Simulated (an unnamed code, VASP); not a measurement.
# KF: VASP beside the unnamed code

```xyz
8
Lattice="1.8766 -3.2343 0.0020 -5.5980 -3.2159 -0.0140 -0.0142 -0.0041 -6.5845" Properties=species:S:1:pos:R:3 pbc="T T T"
K    -1.8628   -3.2374   -3.2937
K    -0.0046   -0.0083   -3.2963
K    -5.6027   -3.2068   -0.0186
K    -1.8637   -3.2180   -0.0023
F    -1.8544   -5.3831   -1.6525
F     0.0043   -2.1530   -1.6490
F    -3.7416   -4.2967   -4.9493
F    -0.0027   -4.3095   -4.9395
```

Change from the starting cell: cell x2, atoms moved at random (sigma 0.1 Å) and cell strained at random (1.5 %), then relaxed without symmetry.

Alike in both runs: functional PBE; k mesh 4 × 2 × 2; occupations gaussian, width 0.1 eV; no spin polarisation.

The unnamed code relaxed the structure, and its values are those at the end. VASP's run is a single point on that final structure, the one shown.

|  | VASP | unnamed code |
| --- | --- | --- |
| version | VASP 6.6.1 | unnamed code |
| potentials or method | VASP PAW PBE potentials, release 64 (K_sv, F) | scalar-relativistic, plane waves, PAW |
| plane-wave cutoff (eV) | 520 | 420 |
| valence electrons in the cell | 64 | 64 |

```csv
,VASP,unnamed code,unnamed code less VASP
gap on the k mesh at the Fermi level (eV),5.91,5.92,+0.016
least direct gap on the mesh (eV),5.91,5.92,+0.016
pressure (GPa),0.2,0.2,0.00
rms of the force components (eV/Å),0.004,0.004,-0.0002
```

With one functional, cell and mesh, what is left measures potentials, basis and numerics.

The k mesh is coarse, so the values compare programs but aren't converged.

Cost of the runs:

|  | VASP | unnamed code |
| --- | --- | --- |
| wall time | not given | 22 s |
| run on | 1 core | 1 thread |
| processor | Intel Xeon Platinum 8259CL (Skylake/Cascade Lake) | Arm Neoverse V2 |
| launch command | `mpirun -np 1 vasp_std > vasp.out` | `dft run input.yaml --threads 1 --pin off --max-ram 2560MiB --backend cpu --events-out ev --progress --plain --runs-dir out` |

Each run was timed once on a shared host, so it is rough. The unnamed code's time covers its whole relaxation, of 4 steps. The unnamed code was a development build.
